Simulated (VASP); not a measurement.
# Ta3Si3N (Immm) in VASP: single point with PBE

Aim: the single point of Ta3Si3N with PBE.

Program: VASP 6.6.1. These are calculated values, not measurements. Logs are shortened: lines on timing, memory, paths and dates and some standing lists are left out, and cuts for length are marked.

### 1 The cell of the first run

The structure is orthorhombic, space group Immm (No. 71). The conventional cell has a = 4.607 Å, b = 6.519 Å, c = 8.815 Å, α = 90.00°, β = 90.00°, γ = 90.00°. Within 2.6 Å of Ta (site symmetry mm2) lie 1 N at 1.93 Å and 1 Si at 2.48 Å. Within 3.0 Å of Ta (site symmetry mmm) lie 2 Si at 2.30 Å. Within 2.9 Å of Si (site symmetry m2m) lie 2 Si at 2.17 Å and 2 N at 2.55 Å. Within 2.9 Å of Si (site symmetry mmm) lie 2 Si at 2.17 Å and 4 Ta at 2.30 to 2.48 Å. Within 2.6 Å of N (site symmetry mmm) lie 2 Ta at 1.93 Å and 4 Si at 2.55 Å.

The cell was generated, and may not be a known phase.

### 2 Single point, PBE

INCAR reads:

```
SYSTEM = Ta3Si3N
PREC = Accurate ; ENCUT = 600
EDIFF = 1E-6 ; ISMEAR = 0
SIGMA = 0.15 ; LREAL = .FALSE.
LASPH = .TRUE. ; NELM = 120
ALGO = Normal ; ISIF = 2
LWAVE = .FALSE. ; LCHARG = .TRUE.
GGA = PE ; LELF = .TRUE.
LVHAR = .TRUE. ; NBANDS = 34
GGA_COMPAT = .FALSE.
```

KPOINTS reads:

```
regular mesh
0
G
  3 3 3
  0 0 0
```

POSCAR reads:

```
Ta3Si3N
1.0
   -3.2594824264      2.3033208025      4.4073131852
    3.2594824264     -2.3033208025      4.4073131852
    3.2594824264      2.3033208025     -4.4073131852
Ta Si N
3 3 1
Direct
    0.2808090790      0.7808090790      0.5000000000
    0.7191909210      0.2191909210      0.5000000000
    0.5000000000      0.5000000000      0.0000000000
    0.0000000000      0.1667325869      0.1667325869
    0.0000000000      0.8332674131      0.8332674131
    0.0000000000      0.5000000000      0.5000000000
    0.5000000000      0.0000000000      0.5000000000
```

Potentials or basis: VASP PAW PBE potentials, release 64 (Ta_pv, Si, N).

On the command line:

```sh
$ cat potpaw_PBE.64/Ta_pv/POTCAR potpaw_PBE.64/Si/POTCAR potpaw_PBE.64/N/POTCAR > POTCAR
$ mpirun -np 1 vasp_std > vasp.out
```

OUTCAR:

```text
SYSTEM = Ta3Si3N
   PREC = Accurate
   ENCUT = 600
   EDIFF = 1E-6
   ISMEAR = 0
   LREAL = .FALSE.
   LASPH = .TRUE.
   NELM = 120
   ISIF = 2
   GGA = PE

 ion  position               nearest neighbor table
   1  0.281  0.781  0.500-   7 1.93   6 2.48   4 3.20   4 3.20   5 3.20   5 3.20   5 3.29   4 3.29
                             3 3.38   3 3.38
   2  0.719  0.219  0.500-   7 1.93   6 2.48   4 3.20   5 3.20   5 3.20   4 3.20   4 3.29   5 3.29
                             3 3.38   3 3.38
   3  0.500  0.500  0.000-   6 2.30   6 2.30   5 3.17   4 3.17   4 3.17   5 3.17   1 3.38   2 3.38
                             2 3.38   1 3.38
   4  0.000  0.167  0.167-   6 2.17   5 2.17   3 3.17   3 3.17   2 3.20   1 3.20   1 3.20   2 3.20
                             2 3.29   1 3.29
   5  0.000  0.833  0.833-   6 2.17   4 2.17   3 3.17   3 3.17   1 3.20   2 3.20   2 3.20   1 3.20
                             1 3.29   2 3.29
   6  0.000  0.500  0.500-   4 2.17   5 2.17   3 2.30   3 2.30   1 2.48   2 2.48
   7  0.500  0.000  0.500-   1 1.93   2 1.93

  LATTYP: Found a body centered orthorhombic cell.
 ALAT       =     4.6066416050
 B/A-ratio  =     1.4151230792
 C/A-ratio  =     1.9134604179

  Lattice vectors:

 A1 = (   3.2594824264,   2.3033208025,   4.4073131852)
 A2 = (  -3.2594824264,  -2.3033208025,   4.4073131852)
 A3 = (   3.2594824264,  -2.3033208025,  -4.4073131852)

Analysis of symmetry for initial positions (statically):
=====================================================================
 Subroutine PRICEL returns:
 Original cell was already a primitive cell.

 Routine SETGRP: Setting up the symmetry group for a
 body centered orthorhombic supercell.

 Subroutine GETGRP returns: Found  8 space group operations
 (whereof  8 operations were pure point group operations)
 out of a pool of  8 trial point group operations.

The static configuration has the point symmetry D_2h.

Analysis of symmetry for dynamics (positions and initial velocities):
=====================================================================
 Subroutine PRICEL returns:
 Original cell was already a primitive cell.

 Routine SETGRP: Setting up the symmetry group for a
 body centered orthorhombic supercell.

 Subroutine GETGRP returns: Found  8 space group operations
 (whereof  8 operations were pure point group operations)
 out of a pool of  8 trial point group operations.

The dynamic configuration has the point symmetry D_2h.

 Subroutine INISYM returns: Found  8 space group operations
 (whereof  8 operations are pure point group operations),
 and found     1 'primitive' translations

[... 93 lines left out ...]
   ISIF   =      2    stress and relaxation
   ISYM   =      2    0-nonsym 1-usesym 2-fastsym
   POTIM  = 0.5000    time-step for ionic-motion
   TEBEG  =    0.0;   TEEND  =   0.0 temperature during run
   PSTRESS=    0.0 pullay stress
   NELECT =      50.0000    total number of electrons
   NUPDOWN=      -1.0000    fix difference up-down
   EMIN   =  10.00;   EMAX   =-10.00  energy-range for DOS
   EFERMI =   0.00;   METHOD = LEGACY
   ISMEAR =     0;   SIGMA  =   0.15  broadening in eV -4-tet -1-fermi 0-gaus
   EFERMI_NEDOS =   21; number of points for ismear=-14 and -15
   IALGO  =     38    algorithm
   IMIX   =      4    mixing-type and parameters
     AMIX     =   0.40;   BMIX     =  1.00
     AMIX_MAG =   1.60;   BMIX_MAG =  1.00
  volume/ion in A,a.u.               =      18.91       127.60
  Fermi-wavevector in a.u.,A,eV,Ry     =   1.183457  2.236410 19.055920  1.400571
  Thomas-Fermi vector in A             =   2.319691
   LORBIT       =      0    0 simple, 1 ext, 2 COOP (PROOUT), +10 PAW based schemes
   GGA     = PE    functional components
   LHFCALC =     F    Hartree Fock is set to
   AEXX    =    0.0000 exact exchange contribution
   IVDW    =     0    specifies the selected vdW correction
   LEPSILON=     F    determine dielectric tensor
   LRPA    =     F    only Hartree local field effects (RPA)
 non-spin polarized calculation
 Gauss-broadening in eV      SIGMA  =   0.15
  energy-cutoff  :      600.00
  volume of cell :      132.35
 maximum number of plane-waves:      4435
   NGX = 23   NGY = 23   NGZ = 23

 number of electron      49.9999998 magnetization

 Free energy of the ion-electron system (eV)
  ---------------------------------------------------
  ext. energy  EPLUGINS =         0.00000000
  ---------------------------------------------------
  free energy    TOTEN  =       -51.93136725 eV

  energy without entropy =      -51.86512334  energy(sigma->0) =      -51.89824530

 E-fermi :   5.5683     XC(G=0): -10.7084

 val. band max:        5.4332945754   @ k =  -0.3333   0.3333   0.3333
 cond. band min:       5.6108256414   @ k =  -0.3333   0.3333   0.0000
 fundamental gap:      0.1775310660
 Fermi energy:         5.5683344447

 k-point     1 :       0.0000    0.0000    0.0000
  band No.  band energies     occupation
      1     -29.9688      2.00000
      2     -29.9598      2.00000
      3     -29.9416      2.00000
      4     -29.9276      2.00000
      5     -29.8942      2.00000
      6     -29.8918      2.00000
[... 285 lines left out ...]
     33       7.8524      0.00000
     34       8.2549      0.00000

------------------------ aborting loop because EDIFF is reached ----------------------------------------

  FORCE on cell =-STRESS in cart. coord.  units (eV):
  Direction    XX          YY          ZZ          XY          YZ          ZX
  --------------------------------------------------------------------------------------
  -------------------------------------------------------------------------------------
  Total        0.0265682      0.1716750      0.3068653     -0.0000000      0.0000000      0.0000000
  in kB        0.3216140      2.0781683      3.7146797     -0.0000000      0.0000000      0.0000000
  external PRESSURE =       2.0381540 kB  Pullay stress =       0.0000000 kB

 VOLUME and BASIS-vectors are now :
 -----------------------------------------------------------------------------
  energy-cutoff  :      600.00
  volume of cell :      132.35
      direct lattice vectors                 reciprocal lattice vectors
    -3.259482426  2.303320803  4.407313185     0.000000000  0.217077881  0.113447803
     3.259482426 -2.303320803  4.407313185     0.153398587  0.000000000  0.113447803
     3.259482426  2.303320803 -4.407313185     0.153398587  0.217077881  0.000000000

 POSITION                                       TOTAL-FORCE (eV/Angst)
 -----------------------------------------------------------------------------------
      3.25948      0.00000      2.47523        -0.000000      0.000000     -0.062375
      0.00000      2.30332      1.93209         0.000000     -0.000000      0.062375
      0.00000      0.00000      4.40731        -0.000000     -0.000000      0.000000
      1.08692      0.00000      0.00000        -0.008847     -0.000000      0.000000
      5.43204      0.00000      0.00000         0.008847      0.000000      0.000000
      3.25948      0.00000      0.00000         0.000000     -0.000000      0.000000
      0.00000      2.30332      0.00000        -0.000000     -0.000000      0.000000
 -----------------------------------------------------------------------------------
    total drift:                               -0.000000      0.000000     -0.000000

  FREE ENERGIE OF THE ION-ELECTRON SYSTEM (eV)
  ---------------------------------------------------
  free  energy   TOTEN  =       -51.9313672525 eV

  energy  without entropy=      -51.8651233445  energy(sigma->0) =      -51.89824530
```

OSZICAR:

```text
N       E                     dE             d eps       ncg     rms          rms(c)
DAV:   1     0.393662521258E+03    0.39366E+03   -0.27667E+04   544   0.154E+03
DAV:   2    -0.374735366228E+02   -0.43114E+03   -0.41758E+03   632   0.385E+02
DAV:   3    -0.605171958022E+02   -0.23044E+02   -0.22112E+02   728   0.782E+01
DAV:   4    -0.611769704507E+02   -0.65977E+00   -0.65462E+00   680   0.130E+01
DAV:   5    -0.611979196706E+02   -0.20949E-01   -0.20926E-01   752   0.198E+00    0.273E+01
DAV:   6    -0.532023276037E+02    0.79956E+01   -0.59816E+01   728   0.332E+01    0.115E+01
DAV:   7    -0.521987882195E+02    0.10035E+01   -0.10622E+01   708   0.137E+01    0.758E+00
DAV:   8    -0.521282829549E+02    0.70505E-01   -0.34945E+00   716   0.931E+00    0.438E+00
DAV:   9    -0.519331039371E+02    0.19518E+00   -0.52886E-01   716   0.327E+00    0.169E+00
DAV:  10    -0.519336738971E+02   -0.56996E-03   -0.11172E-01   734   0.138E+00    0.579E-01
DAV:  11    -0.519311977317E+02    0.24762E-02   -0.14244E-02   784   0.618E-01    0.324E-01
DAV:  12    -0.519314403050E+02   -0.24257E-03   -0.29053E-03   654   0.253E-01    0.109E-01
DAV:  13    -0.519313673212E+02    0.72984E-04   -0.47414E-04   768   0.102E-01    0.264E-02
DAV:  14    -0.519313688871E+02   -0.15659E-05   -0.80044E-05   680   0.416E-02    0.146E-02
DAV:  15    -0.519313675227E+02    0.13644E-05   -0.99318E-06   632   0.133E-02    0.381E-03
DAV:  16    -0.519313672525E+02    0.27025E-06   -0.90572E-07   328   0.476E-03
   1 F= -.51931367E+02 E0= -.51898245E+02  d E =-.662439E-01
```

Wall time 71 s (1 thread of Intel Xeon 8481C, shared host); peak memory 0.33 GiB.

Results:

* Free energy: -51.9314 eV
* Pressure: 0.2 GPa
* Largest force: 0.062 eV/Å
* Band gap on the k mesh: zero (bands 25 and 26 overlap by 0.60 eV)

Forces on the atoms (eV/Å):
```
Ta   0.000  0.000 -0.062
Ta   0.000  0.000  0.062
Ta   0.000  0.000  0.000
Si  -0.009  0.000  0.000
Si   0.009  0.000  0.000
Si   0.000  0.000  0.000
N    0.000  0.000  0.000
```

Caveat: the k points lie up to 0.51 Å⁻¹ apart, too coarse for converged energies and pressures of a metal; spin-orbit coupling is left out, which moves the levels of the heavy elements.

The gap in the log of VASP goes by the Fermi energy; the results here count the filled bands.